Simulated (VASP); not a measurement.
# Bi2Se3 (R-3m) in VASP: notebook, part 2 of 2

VASP 6.6.1. Earlier steps stand in the parts before.

**4. Single point, PBEsol**

This run uses another cell than the first one, of 29.89 Å³/atom.

File INCAR:

```
ALGO     = Normal         # electronic algorithm
EDIFF    = 1E-6           # SCF threshold, eV
ENCUT    = 520            # plane-wave cutoff, eV
GGA      = PS             # functional
ISIF     = 2              # what is computed and relaxed
ISMEAR   = 0              # smearing method
LASPH    = T              # aspherical terms in the spheres
LCHARG   = F              # write CHGCAR
LREAL    = F              # projectors in reciprocal space
LWAVE    = F              # write WAVECAR
NBANDS   = 32             # bands
NELM     = 80             # most SCF steps
PREC     = Accurate       # precision mode
SIGMA    = 0.01           # smearing width, eV
```

File KPOINTS:

```
k-points
0
Gamma
  6 6 6
```

File POSCAR:

```
Bi2Se3
1.0
    2.1076907050      1.2168757118      9.7120973400
   -2.1076907050      1.2168757118      9.7120973400
    0.0000000000     -2.4337514236      9.7120973400
Bi Se
2 3
Direct
    0.4008000000      0.4008000000      0.4008000000
    0.5992000000      0.5992000000      0.5992000000
    0.0000000000      0.0000000000      0.0000000000
    0.2117000000      0.2117000000      0.2117000000
    0.7883000000      0.7883000000      0.7883000000
```

Potentials or basis: VASP PAW PBE potentials, release 64 (Bi_d, Se).

The run is started by

```console
cat potpaw_PBE.64/Bi_d/POTCAR potpaw_PBE.64/Se/POTCAR > POTCAR
mpirun -np 1 vasp_std > vasp.out
```

OUTCAR:

```text
EDIFF = 1E-6
   ENCUT = 520
   GGA = PS
   ISIF = 2
   ISMEAR = 0
   LASPH = T
   LREAL = F
   NELM = 80
   PREC = Accurate

 ion  position               nearest neighbor table
   1  0.401  0.401  0.401-   5 2.90   5 2.90   5 2.90   3 3.13   3 3.13   3 3.13
   2  0.599  0.599  0.599-   4 2.90   4 2.90   4 2.90   3 3.13   3 3.13   3 3.13
   3  0.000  0.000  0.000-   2 3.13   1 3.13   2 3.13   2 3.13   1 3.13   1 3.13
   4  0.212  0.212  0.212-   2 2.90   2 2.90   2 2.90
   5  0.788  0.788  0.788-   1 2.90   1 2.90   1 2.90

  LATTYP: Found a trigonal (rhomboedric) cell.
 ALAT       =    10.0123913900
 COS(alpha) =     0.9113725773

  Lattice vectors:

 A1 = (   2.1076907050,   1.2168757118,   9.7120973400)
 A2 = (  -2.1076907050,   1.2168757118,   9.7120973400)
 A3 = (   0.0000000000,  -2.4337514236,   9.7120973400)

Analysis of symmetry for initial positions (statically):
=====================================================================
 Subroutine PRICEL returns:
 Original cell was already a primitive cell.

 Routine SETGRP: Setting up the symmetry group for a
 trigonal (rhombohedral) supercell.

 Subroutine GETGRP returns: Found 12 space group operations
 (whereof 12 operations were pure point group operations)
 out of a pool of 12 trial point group operations.

The static configuration has the point symmetry D_3d.

Analysis of symmetry for dynamics (positions and initial velocities):
=====================================================================
 Subroutine PRICEL returns:
 Original cell was already a primitive cell.

 Routine SETGRP: Setting up the symmetry group for a
 trigonal (rhombohedral) supercell.

 Subroutine GETGRP returns: Found 12 space group operations
 (whereof 12 operations were pure point group operations)
[... 119 lines left out ...]
   NELECT =      48.0000    total number of electrons
   NUPDOWN=      -1.0000    fix difference up-down
   EMIN   =  10.00;   EMAX   =-10.00  energy-range for DOS
   EFERMI =   0.00;   METHOD = LEGACY
   ISMEAR =     0;   SIGMA  =   0.01  broadening in eV -4-tet -1-fermi 0-gaus
   EFERMI_NEDOS =   21; number of points for ismear=-14 and -15
   IALGO  =     38    algorithm
   IMIX   =      4    mixing-type and parameters
     AMIX     =   0.40;   BMIX     =  1.00
     AMIX_MAG =   1.60;   BMIX_MAG =  1.00
  volume/ion in A,a.u.               =      29.89       201.72
  Fermi-wavevector in a.u.,A,eV,Ry     =   1.121113  2.118597 17.101091  1.256895
  Thomas-Fermi vector in A             =   2.257764
   LORBIT       =      0    0 simple, 1 ext, 2 COOP (PROOUT), +10 PAW based schemes
   GGA     = PS    functional components
   LHFCALC =     F    Hartree Fock is set to
   AEXX    =    0.0000 exact exchange contribution
   IVDW    =     0    specifies the selected vdW correction
   LEPSILON=     F    determine dielectric tensor
   LRPA    =     F    only Hartree local field effects (RPA)
 non-spin polarized calculation
 Gauss-broadening in eV      SIGMA  =   0.01
  energy-cutoff  :      520.00
  volume of cell :      149.46
 maximum number of plane-waves:      4041
 NGX is ok and might be reduce to    80

 number of electron      48.0000003 magnetization

 Free energy of the ion-electron system (eV)
  ---------------------------------------------------
  ext. energy  EPLUGINS =         0.00000000
  ---------------------------------------------------
  free energy    TOTEN  =       -21.96570888 eV

  energy without entropy =      -21.96570888  energy(sigma->0) =      -21.96570888

 E-fermi :   4.2895     XC(G=0):  -9.4482

 val. band max:        4.1940495987   @ k =   0.0000   0.0000   0.0000
 cond. band min:       4.3740399071   @ k =   0.0000   0.0000   0.0000
 fundamental gap:      0.1799903083
 Fermi energy:         4.2894740295

 k-point     1 :       0.0000    0.0000    0.0000
  band No.  band energies     occupation
      1     -18.7553      2.00000
      2     -18.7553      2.00000
      3     -18.7541      2.00000
      4     -18.7541      2.00000
      5     -18.7499      2.00000
      6     -18.7479      2.00000
[... 829 lines left out ...]
     31       8.9444      0.00000
     32      10.6511      0.00000

 [... further k-points ...]
[... 5 lines left out ...]
  --------------------------------------------------------------------------------------
  -------------------------------------------------------------------------------------
  Total       -3.0158114     -3.0158110     -2.9133612      0.0000000      0.0000000      0.0000000
  in kB      -32.3293808    -32.3293764    -31.2311183      0.0000000      0.0000000      0.0000000
  external PRESSURE =     -31.9632918 kB  Pullay stress =       0.0000000 kB

 VOLUME and BASIS-vectors are now :
 -----------------------------------------------------------------------------
  energy-cutoff  :      520.00
  volume of cell :      149.46
      direct lattice vectors                 reciprocal lattice vectors
     2.107690705  1.216875712  9.712097340     0.237226458  0.136962769  0.034321457
    -2.107690705  1.216875712  9.712097340    -0.237226458  0.136962769  0.034321457
     0.000000000 -2.433751424  9.712097340     0.000000000 -0.273925537  0.034321457

 POSITION                                       TOTAL-FORCE (eV/Angst)
 -----------------------------------------------------------------------------------
      0.00000      0.00000     11.67783         0.000000      0.000000     -0.037407
      0.00000      0.00000     17.45847         0.000000     -0.000000      0.037407
      0.00000      0.00000      0.00000         0.000000      0.000000     -0.000000
      0.00000      0.00000      6.16815         0.000000      0.000000      0.282306
      0.00000      0.00000     22.96814         0.000000      0.000000     -0.282306
 -----------------------------------------------------------------------------------
    total drift:                                0.000000      0.000000     -0.000000

  FREE ENERGIE OF THE ION-ELECTRON SYSTEM (eV)
  ---------------------------------------------------
  free  energy   TOTEN  =       -21.9657088848 eV

  energy  without entropy=      -21.9657088848  energy(sigma->0) =      -21.96570888
```

OSZICAR:

```text
N       E                     dE             d eps       ncg     rms          rms(c)
DAV:   1     0.456450900656E+03    0.45645E+03   -0.22754E+04  2048   0.153E+03
DAV:   2     0.303530069337E+02   -0.42610E+03   -0.40827E+03  2072   0.402E+02
DAV:   3    -0.206005393476E+02   -0.50954E+02   -0.48332E+02  2736   0.147E+02
DAV:   4    -0.226940321483E+02   -0.20935E+01   -0.20841E+01  2192   0.312E+01
DAV:   5    -0.227707273605E+02   -0.76695E-01   -0.76679E-01  2984   0.620E+00    0.487E+00
DAV:   6    -0.219664203465E+02    0.80431E+00   -0.10589E+00  2792   0.741E+00    0.294E+00
DAV:   7    -0.219651481990E+02    0.12721E-02   -0.31278E-01  2280   0.240E+00    0.157E+00
DAV:   8    -0.219657889938E+02   -0.64079E-03   -0.40671E-02  2600   0.102E+00    0.505E-01
DAV:   9    -0.219655994240E+02    0.18957E-03   -0.23653E-03  2784   0.397E-01    0.113E-01
DAV:  10    -0.219656716611E+02   -0.72237E-04   -0.71147E-04  2360   0.145E-01    0.543E-02
DAV:  11    -0.219656950685E+02   -0.23407E-04   -0.87463E-05  2416   0.556E-02    0.290E-02
DAV:  12    -0.219657088124E+02   -0.13744E-04   -0.34118E-05  2032   0.292E-02    0.655E-03
DAV:  13    -0.219657088848E+02   -0.72327E-07   -0.19894E-06  2048   0.987E-03
   1 F= -.21965709E+02 E0= -.21965709E+02  d E =-.228502E-35
```

Wall time 24 min (1 thread of Intel Xeon 8259CL, shared host); peak memory 0.94 GiB.

What came out:

```yaml
Free_energy: -21.9657 eV
Pressure: -3.2 GPa
Largest_force: 0.282 eV/Å
Band_gap_on_the_k_mesh: 0.18 eV
```

Forces in eV/Å, atoms in the order of the input:
```
Bi   0.000  0.000 -0.037
Bi   0.000  0.000  0.037
Se   0.000  0.000  0.000
Se   0.000  0.000  0.282
Se   0.000  0.000 -0.282
```

Caveat: the cell stands under tension; the PAW data sets were made with another functional, which shifts forces and pressure a little; spin-orbit coupling is left out, which moves the levels of the heavy elements.

**5. Single point, PBEsol**

This run uses another cell than the first one, of 30.65 Å³/atom.

File INCAR:

```
SYSTEM = Bi2Se3
  PREC = Accurate
  ENCUT = 520
  EDIFF = 1E-7
  ISMEAR = 0
  SIGMA = 0.01
  LREAL = .False.
  LASPH = .True.
  NELM = 100
  ALGO = Normal
  ISIF = 2
  LWAVE = .False.
  LCHARG = .True.
  GGA = PS
  LELF = .True.
  LVHAR = .True.
  NBANDS = 32
```

File KPOINTS:

```
regular mesh
0
Gamma
  6 6 6
  0 0 0
```

POSCAR: that of step 4 with these lines changed.

```diff
@@ -2,5 +2,5 @@
 1.0
-    2.1076907050      1.2168757118      9.7120973400
-   -2.1076907050      1.2168757118      9.7120973400
-    0.0000000000     -2.4337514236      9.7120973400
+    2.1253291041      1.2270592456      9.7933738998
+   -2.1253291041      1.2270592456      9.7933738998
+    0.0000000000     -2.4541184912      9.7933738998
 Bi Se
```

The run is started by

```console
cat potpaw_PBE.64/Bi_d/POTCAR potpaw_PBE.64/Se/POTCAR > POTCAR
mpirun -np 1 vasp_std > vasp.out
```

It took 27 min on 1 thread of Intel Xeon 8259CL, shared host; peak memory 0.92 GiB.

The run converged. Its results:

* Free energy: -21.8772 eV
* Pressure: -4.3 GPa
* Largest force: 0.446 eV/Å
* Band gap on the k mesh: 0.20 eV

Forces in eV/Å, atoms in the order of the input:
```
Bi   0.000  0.000  0.030
Bi   0.000  0.000 -0.030
Se   0.000  0.000  0.000
Se   0.000  0.000  0.446
Se   0.000  0.000 -0.446
```

Stress tensor (GPa, compression positive):
```
-4.39  0.00  0.00
 0.00 -4.39  0.00
 0.00  0.00 -4.26
```

Levels at points of the mesh, in eV from the valence-band top:
```tsv
k point	band 21	band 22	band 23	band 24	band 25	band 26	band 27	band 28
(0.00, 0.00, 0.00)	-1.59	-0.97	-0.97	0.00	0.20	1.43	1.43	2.09
(0.50, 0.00, 0.00)	-2.66	-1.86	-1.00	-0.49	0.85	1.93	2.93	2.98
(0.50, 0.50, 0.00)	-1.71	-1.64	-1.35	-0.87	1.36	1.96	2.50	2.84
(0.50, 0.50, 0.50)	-1.39	-1.11	-1.11	-0.43	0.65	1.70	1.70	1.94
```

Caveat: the cell stands under tension; the PAW data sets were made with another functional, which shifts forces and pressure a little; spin-orbit coupling is left out, which moves the levels of the heavy elements. A k mesh can miss the band edges.

**6. Summary**

| cell | gap on the mesh (eV) | pressure (GPa) | largest force (eV/Å) |
| --- | --- | --- | --- |
| a = 9.840 Å, angles 24.3°, 5 atoms | 0.14 | -0.3 | 0.19 |
| a = 9.927 Å, angles 24.3°, 5 atoms | 0.16 | -1.9 | 0.11 |
| a = 10.012 Å, angles 24.3°, 5 atoms | 0.18 | -3.2 | 0.28 |
| a = 10.096 Å, angles 24.3°, 5 atoms | 0.20 | -4.3 | 0.45 |

Alike in all rows: task single point; level PBEsol; potentials or basis VASP PAW PBE potentials, release 64 (Bi_d, Se); no spin polarisation; k mesh 6 × 6 × 6; cutoff (eV) 520; smearing gaussian 0.01 eV.

Caveats: the PAW data sets were made with another functional, which shifts forces and pressure a little; spin-orbit coupling is left out, which moves the levels of the heavy elements; the cell stands under tension (at least some runs).

Absolute energies hang on the potentials; compare differences alone.
